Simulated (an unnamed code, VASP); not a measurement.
**One calculation of Mg2O5, two programs**

```
Mg O
1.0
     3.13308    0.00000    0.00000
    -1.56654    2.71333    0.00000
     0.00000    0.00000    8.73860
Mg O
2 5
Direct
  0.66667 0.33333 0.85882
  0.33333 0.66667 0.14118
  0.33333 0.66667 0.74336
  0.33333 0.66667 0.58550
  0.66667 0.33333 0.25664
  0.66667 0.33333 0.41450
  0.00000 0.00000 0.00000
```

Alike in both runs: functional PBE; k mesh 12 × 12 × 4; occupations gaussian, width 0.1 eV; collinear spin.

The unnamed code relaxed the structure, and its values are those at the end. VASP's run is a single point on that final structure, the one shown.

|  | VASP | unnamed code |
| --- | --- | --- |
| version | VASP 6.6.1 | unnamed code |
| potentials or method | VASP PAW PBE potentials, release 64 (Mg, O) | scalar-relativistic, plane waves, PAW |
| plane-wave cutoff (eV) | 520 | 420 |
| valence electrons in the cell | 34 | 50 |

```csv
,VASP,unnamed code,unnamed code less VASP
gap on the k mesh at the Fermi level (eV),none,none,-
pressure (GPa),1.4,0.0,-1.38
rms of the force components (eV/Å),0.166,0.001,-0.1654
net moment per atom (μB),0.29,0.00,-0.285
size of the moment on the site where the two differ most (μB),0.68,0.00,-0.674
```

The net moments are unlike, so the other rows may belong to different states. Site moments also hang on the region over which each program counts them. A gap of «none» marks a metal or a gap that the smearing closes. VASP's potentials hold 34 valence electrons a cell and the unnamed code's 50, so a difference there can come from the potentials and not from the codes. The unnamed code's warnings: seeded moment not kept.

Time and hardware:

|  | unnamed code | VASP |
| --- | --- | --- |
| wall time | 281 s | not given |
| run on | 1 thread | 1 core |
| processor | Arm Neoverse V2 | Intel Xeon 6975P-C (Granite Rapids) |
| launch command | `dft run input.yaml --threads 1 --pin off --max-ram 2560MiB --backend cpu --events-out ev --progress --plain --runs-dir out` | `mpirun -np 1 vasp_std > vasp.out` |

Each time is that of a single run on a shared host, so it is rough. The unnamed code's time covers its whole relaxation, of 8 steps. The unnamed code was a development build. These times show the scale of the cost.
